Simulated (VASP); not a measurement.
# Mn2SbN3 (R-3m) in VASP: single point with PBE

Aim: the single point of Mn2SbN3 with PBE.

All numbers are computed with VASP 6.6.1; they aren't measurements. Logs are shortened: lines on timing, memory, paths and dates and some standing lists are left out, and cuts for length are marked.

## Step 1: The cell of the first run

Symmetry: R-3m, No. 166, trigonal system. Conventional cell: a = 5.654 Å, b = 5.654 Å, c = 9.242 Å, α = 90.00°, β = 90.00°, γ = 120.00°. Mn (site symmetry 3m) has 3 N at 1.71 Å within 2.3 Å. Sb (site symmetry -3m) has 8 Mn at 2.58 to 3.30 Å and 12 N at 2.83 to 3.49 Å within 3.5 Å. N (site symmetry 2/m) has 2 Mn at 1.71 Å within 2.3 Å. N (site symmetry 2/m) has 2 Mn at 1.71 Å within 2.3 Å.

## Step 2: Single point, PBE

INCAR

```
SYSTEM = Mn2SbN3
  PREC = Accurate
  ENCUT = 520
  EDIFF = 1E-6
  ISMEAR = 0
  SIGMA = 0.2
  LREAL = .False.
  LASPH = .True.
  NELM = 60
  ALGO = Normal
  ISIF = 2
  LWAVE = .False.
  LCHARG = .True.
  GGA = PE
  LELF = .True.
  LVHAR = .True.
  NBANDS = 58
```

KPOINTS

```
regular mesh
0
Gamma
  6 6 4
  0 0 0
```

POSCAR

```
Mn2SbN3
1.0
    2.8267862883      1.6320458245      3.0806628632
   -2.8267862883      1.6320458245      3.0806628632
    0.0000000000     -6.5281832980      6.1613257263
Mn Sb N
4 2 6
Direct
    0.7791234620      0.7791234620      0.3895617310
    0.7791234620      0.7791234620      0.8895617310
    0.2208765380      0.2208765380      0.1104382690
    0.2208765380      0.2208765380      0.6104382690
    0.5000000000      0.5000000000      0.2500000000
    0.5000000000      0.5000000000      0.7500000000
    0.0000000000      0.0000000000      0.2500000000
    0.0000000000      0.0000000000      0.7500000000
    0.5000000000      0.0000000000      1.0000000000
    0.5000000000      1.0000000000      0.5000000000
    1.0000000000      0.5000000000      1.0000000000
    1.0000000000      0.5000000000      0.5000000000
```

Potentials or basis: VASP PAW PBE potentials, release 64 (Mn_pv, Sb, N).

On the command line:

```
$ cat potpaw_PBE.64/Mn_pv/POTCAR potpaw_PBE.64/Sb/POTCAR potpaw_PBE.64/N/POTCAR > POTCAR
$ mpirun -np 1 vasp_std > vasp.out
```

OUTCAR:

```text
SYSTEM = Mn2SbN3
   PREC = Accurate
   ENCUT = 520
   EDIFF = 1E-6
   ISMEAR = 0
   LREAL = .False.
   LASPH = .True.
   NELM = 60
   ISIF = 2
   GGA = PE

 ion  position               nearest neighbor table
   1  0.779  0.779  0.390-  10 1.71  12 1.71   7 1.71   5 2.58   5 3.30   5 3.30   6 3.30
   2  0.779  0.779  0.890-   9 1.71  11 1.71   8 1.71   6 2.58   6 3.30   6 3.30   5 3.30
   3  0.221  0.221  0.110-   9 1.71  11 1.71   7 1.71   5 2.58   5 3.30   5 3.30   6 3.30
   4  0.221  0.221  0.610-  10 1.71  12 1.71   8 1.71   6 2.58   6 3.30   6 3.30   5 3.30
   5  0.500  0.500  0.250-   1 2.58   3 2.58   3 3.30   3 3.30   1 3.30   1 3.30   2 3.30   4 3.30

   6  0.500  0.500  0.750-   2 2.58   4 2.58   4 3.30   4 3.30   2 3.30   2 3.30   3 3.30   1 3.30

   7  0.000  0.000  0.250-   1 1.71   3 1.71
   8  0.000  0.000  0.750-   2 1.71   4 1.71
   9  0.500  0.000  0.000-   2 1.71   3 1.71
  10  0.500  0.000  0.500-   1 1.71   4 1.71
  11  0.000  0.500  0.000-   2 1.71   3 1.71
  12  0.000  0.500  0.500-   1 1.71   4 1.71

  LATTYP: Found a base centered monoclinic cell.
 ALAT       =     6.9725339009
 B/A-ratio  =     0.8108347205
 C/A-ratio  =     1.2874210438
 COS(beta)  =    -0.2660722828

  Lattice vectors:

 A1 = (  -2.8267862883,  -1.6320458245,  -3.0806628632)
 A2 = (   2.8267862883,  -1.6320458245,  -3.0806628632)
 A3 = (   0.0000000000,  -6.5281832980,   6.1613257263)

Analysis of symmetry for initial positions (statically):
=====================================================================
 Subroutine PRICEL returns following result:

  LATTYP: Found a trigonal (rhomboedric) cell.
 ALAT       =     4.4882934362
 COS(alpha) =     0.2066707579

  Lattice vectors:

 A1 = (   2.8267862883,   1.6320458245,   3.0806628632)
 A2 = (  -2.8267862883,   1.6320458245,   3.0806628632)
 A3 = (   0.0000000000,  -3.2640916490,   3.0806628632)

   2 primitive cells build up your supercell.

 Routine SETGRP: Setting up the symmetry group for a
 base centered monoclinic supercell.

 Subroutine GETGRP returns: Found  4 space group operations
 (whereof  4 operations were pure point group operations)
 out of a pool of  4 trial point group operations.

The static configuration has the point symmetry C_2h.

Analysis of symmetry for dynamics (positions and initial velocities):
=====================================================================
 Subroutine PRICEL returns following result:

  LATTYP: Found a trigonal (rhomboedric) cell.
 ALAT       =     4.4882934362
 COS(alpha) =     0.2066707579

  Lattice vectors:

 A1 = (   2.8267862883,   1.6320458245,   3.0806628632)
 A2 = (  -2.8267862883,   1.6320458245,   3.0806628632)
 A3 = (   0.0000000000,  -3.2640916490,   3.0806628632)

   2 primitive cells build up your supercell.

 Routine SETGRP: Setting up the symmetry group for a
 base centered monoclinic supercell.

 Subroutine GETGRP returns: Found  4 space group operations
 (whereof  4 operations were pure point group operations)
 out of a pool of  4 trial point group operations.

The dynamic configuration has the point symmetry C_2h.

 Subroutine INISYM returns: Found  4 space group operations
 (whereof  4 operations are pure point group operations),
 and found     2 'primitive' translations

----------------------------------------------------------------------------------------

                                     Primitive cell

  volume of cell :      85.2748

  direct lattice vectors                    reciprocal lattice vectors
     2.826786288  1.632045825  3.080662863     0.176879307  0.102121316  0.108201822
    -2.826786288  1.632045825  3.080662863    -0.176879307  0.102121316  0.108201822
     0.000000000 -3.264091649  3.080662863     0.000000000 -0.204242631  0.108201822

  length of vectors
     4.488293436  4.488293436  4.488293436     0.231133482  0.231133482  0.231133482

  position of ions in fractional coordinates (direct lattice)
     0.779123462  0.779123462  0.779123462
     0.220876538  0.220876538  0.220876538
     0.500000000  0.500000000  0.500000000
     1.000000000  1.000000000  0.500000000
     0.500000000  1.000000000  1.000000000
     1.000000000  0.500000000  1.000000000

  ion indices of the primitive-cell ions
   primitive index   ion index
                 1           1
                 2           4
                 3           5
                 4           7
                 5          10
                 6          12

----------------------------------------------------------------------------------------

 KPOINTS: regular mesh

Automatic generation of k-mesh.
 Grid dimensions read from file:
 generate k-points for:    6    6    4

 Generating k-lattice:

  Cartesian coordinates                     Fractional coordinates (reciprocal lattice)
     0.029479885  0.017020219  0.018033637     0.166666667  0.000000000  0.000000000
    -0.029479885  0.017020219  0.018033637     0.000000000  0.166666667  0.000000000
     0.000000000 -0.025530329  0.013525228     0.000000000  0.000000000  0.250000000

  Length of vectors
     0.038522247  0.038522247  0.028891685

  Shift w.r.t. Gamma in fractional coordinates (k-lattice)
     0.000000000  0.000000000  0.000000000

 Subroutine IBZKPT returns following result:
 ===========================================

 Found     47 irreducible k-points:

 Following reciprocal coordinates:
            Coordinates               Weight
  0.000000  0.000000  0.000000      1.000000
  0.166667  0.000000 -0.000000      4.000000
  0.333333 -0.000000 -0.000000      4.000000
  0.500000  0.000000 -0.000000      2.000000
  0.166667  0.166667 -0.000000      2.000000
  0.333333  0.166667 -0.000000      4.000000
[... 16 lines left out ...]
 -0.333333  0.166667  0.250000      4.000000
 -0.166667  0.166667  0.250000      4.000000
 [... further k-points ...]
   k-points           NKPTS =     47   k-points in BZ     NKDIM =     47   number of bands    NBANDS=     58
   number of dos      NEDOS =    301   number of ions     NIONS =     12
   total plane-waves  NPLWV =  90720
   dimension x,y,z NGX =    36 NGY =   36 NGZ =   70
   dimension x,y,z NGXF=    72 NGYF=   72 NGZF=  140
   ions per type =               4   2   6
   NGX,Y,Z   is equivalent  to a cutoff of  13.33, 13.33, 12.96 a.u.
   NGXF,Y,Z  is equivalent  to a cutoff of  26.67, 26.67, 25.93 a.u.
 SYSTEM =  Mn2SbN3
   PREC   = accura    normal or accurate (medium, high low for compatibility)
   ISTART =      0    job   : 0-new  1-cont  2-samecut
   ICHARG =      2    charge: 1-file 2-atom 10-const
   ISPIN  =      1    spin polarized calculation?
   LNONCOLLINEAR =      F non collinear calculations
   LSORBIT =      F    spin-orbit coupling
   LASPH  =      T    aspherical Exc in radial PAW
   ENCUT  =  520.0 eV  38.22 Ry    6.18 a.u.   8.35  8.35 16.69*2*pi/ulx,y,z
   NELM   =     60;   NELMIN=  2; NELMDL= -5     # of ELM steps
   EDIFF  = 0.1E-05   stopping-criterion for ELM
   LREAL  =      F    real-space projection
   EDIFFG = 0.1E-04   stopping-criterion for IOM
   NSW    =      0    number of steps for IOM
   IBRION =     -1    ionic relax: 0-MD 1-quasi-New 2-CG
   NFREE  =      0    steps in history (QN), initial steepest desc. (CG)
   ISIF   =      2    stress and relaxation
   ISYM   =      2    0-nonsym 1-usesym 2-fastsym
   POTIM  = 0.5000    time-step for ionic-motion
   TEBEG  =    0.0;   TEEND  =   0.0 temperature during run
   PSTRESS=    0.0 pullay stress
   NELECT =      92.0000    total number of electrons
   NUPDOWN=      -1.0000    fix difference up-down
   EMIN   =  10.00;   EMAX   =-10.00  energy-range for DOS
   EFERMI =   0.00;   METHOD = LEGACY
   ISMEAR =     0;   SIGMA  =   0.20  broadening in eV -4-tet -1-fermi 0-gaus
   EFERMI_NEDOS =   21; number of points for ismear=-14 and -15
   IALGO  =     38    algorithm
   IMIX   =      4    mixing-type and parameters
     AMIX     =   0.40;   BMIX     =  1.00
     AMIX_MAG =   1.60;   BMIX_MAG =  1.00
  volume/ion in A,a.u.               =      14.21        95.91
  Fermi-wavevector in a.u.,A,eV,Ry     =   1.332664  2.518369 24.163841  1.775992
  Thomas-Fermi vector in A             =   2.461581
   LORBIT       =      0    0 simple, 1 ext, 2 COOP (PROOUT), +10 PAW based schemes
   GGA     = PE    functional components
   LHFCALC =     F    Hartree Fock is set to
   AEXX    =    0.0000 exact exchange contribution
   IVDW    =     0    specifies the selected vdW correction
   LEPSILON=     F    determine dielectric tensor
   LRPA    =     F    only Hartree local field effects (RPA)
 non-spin polarized calculation
 Gauss-broadening in eV      SIGMA  =   0.20
  energy-cutoff  :      520.00
  volume of cell :      170.55
 maximum number of plane-waves:      4611
 NGX is ok and might be reduce to    36
   NGX = 17   NGY = 17   NGZ = 33

 number of electron      91.9999973 magnetization

 Free energy of the ion-electron system (eV)
  ---------------------------------------------------
  ext. energy  EPLUGINS =         0.00000000
  ---------------------------------------------------
  free energy    TOTEN  =       -91.30568144 eV

  energy without entropy =      -91.16109755  energy(sigma->0) =      -91.23338950

 E-fermi :   5.9404     XC(G=0): -10.7073

 val. band max:        5.9215451983   @ k =   0.5000   0.5000   0.2500
 cond. band min:       5.9437608770   @ k =   0.1667   0.1667  -0.0000
 fundamental gap:      0.0222156787
 Fermi energy:         5.9403984491

 k-point     1 :       0.0000    0.0000    0.0000
  band No.  band energies     occupation
      1     -42.9324      2.00000
      2     -42.9324      2.00000
      3     -42.9324      2.00000
      4     -42.9294      2.00000
      5     -42.9241      2.00000
      6     -42.9207      2.00000
[... 1453 lines left out ...]
     57       8.1436      0.00000
     58       8.1720      0.00000

 [... further k-points ...]

------------------------ aborting loop because EDIFF is reached ----------------------------------------

  FORCE on cell =-STRESS in cart. coord.  units (eV):
  Direction    XX          YY          ZZ          XY          YZ          ZX
  --------------------------------------------------------------------------------------
  -------------------------------------------------------------------------------------
  Total        0.2210512      0.2972763     -0.2501197      0.0000000     -0.0583943      0.0000000
  in kB        2.0765997      2.7926732     -2.3496742      0.0000000     -0.5485674      0.0000000
  external PRESSURE =       0.8398662 kB  Pullay stress =       0.0000000 kB

 VOLUME and BASIS-vectors are now :
 -----------------------------------------------------------------------------
  energy-cutoff  :      520.00
  volume of cell :      170.55
      direct lattice vectors                 reciprocal lattice vectors
     2.826786288  1.632045825  3.080662863     0.176879307  0.102121316  0.108201822
    -2.826786288  1.632045825  3.080662863    -0.176879307  0.102121316  0.108201822
     0.000000000 -6.528183298  6.161325726     0.000000000 -0.102121316  0.054100911

 POSITION                                       TOTAL-FORCE (eV/Angst)
 -----------------------------------------------------------------------------------
      0.00000      0.00000      7.20065        -0.000000      0.013274     -0.046242
      0.00000     -3.26409     10.28131        -0.000000      0.013274     -0.046242
      0.00000      0.00000      2.04134        -0.000000     -0.013274      0.046242
      0.00000     -3.26409      5.12200        -0.000000     -0.013274      0.046242
      0.00000      0.00000      4.62099        -0.000000     -0.000000     -0.000000
      0.00000     -3.26409      7.70166         0.000000     -0.000000     -0.000000
      0.00000     -1.63205      1.54033        -0.000000     -0.000000     -0.000000
      0.00000     -4.89614      4.62099        -0.000000     -0.000000     -0.000000
      1.41339      0.81602      1.54033        -0.000000     -0.000000     -0.000000
      1.41339     -2.44807      4.62099        -0.000000     -0.000000     -0.000000
     -1.41339      0.81602      1.54033        -0.000000     -0.000000     -0.000000
     -1.41339     -2.44807      4.62099         0.000000     -0.000000     -0.000000
 -----------------------------------------------------------------------------------
    total drift:                               -0.000000      0.000000     -0.000000

  FREE ENERGIE OF THE ION-ELECTRON SYSTEM (eV)
  ---------------------------------------------------
  free  energy   TOTEN  =       -91.3056814364 eV

  energy  without entropy=      -91.1610975541  energy(sigma->0) =      -91.23338950
```

Run time: 8 min. Hardware: 1 thread of AMD EPYC 7R13 (Zen 3), shared host; peak memory 0.5 GiB.

What came out:

- Free energy: -91.3057 eV
- Pressure: 0.1 GPa
- Largest force: 0.048 eV/Å
- Band gap on the k mesh: zero (bands 46 and 47 overlap by 0.81 eV)

Forces in eV/Å, atoms in the order of the input:
```
Mn   0.000  0.013 -0.046
Mn   0.000  0.013 -0.046
Mn   0.000 -0.013  0.046
Mn   0.000 -0.013  0.046
Sb   0.000  0.000  0.000
Sb   0.000  0.000  0.000
N    0.000  0.000  0.000
N    0.000  0.000  0.000
N    0.000  0.000  0.000
N    0.000  0.000  0.000
N    0.000  0.000  0.000
N    0.000  0.000  0.000
```

Levels at points of the mesh, in eV from the Fermi level:
```csv
k point,band 42,band 43,band 44,band 45,band 46,band 47,band 48,band 49,band 50,band 51
"(0.00, 0.00, 0.00)",-1.24,-0.98,-0.98,-0.68,-0.50,-0.42,-0.25,-0.17,0.90,1.16
"(0.50, 0.00, 0.00)",-0.69,-0.50,-0.42,-0.25,-0.17,-0.02,0.32,0.90,1.16,1.18
"(0.50, 0.50, 0.00)",-1.18,-1.17,-0.69,-0.37,-0.16,-0.16,-0.02,0.32,1.18,1.47
"(0.00, 0.00, 0.50)",-0.91,-0.75,-0.75,-0.34,-0.34,-0.22,-0.22,0.32,0.32,1.42
"(0.50, 0.00, 0.50)",-1.19,-0.28,-0.28,0.17,0.17,0.51,0.51,1.12,1.12,1.21
"(0.50, 0.50, 0.50)",-1.01,-0.90,-0.90,-0.45,-0.45,0.37,0.37,0.63,0.63,1.30
```

Caveat: spin-orbit coupling is left out, which moves the levels of the heavy elements; the run has no spin polarisation.

The gap in the log of VASP goes by the Fermi energy; the results here count the filled bands.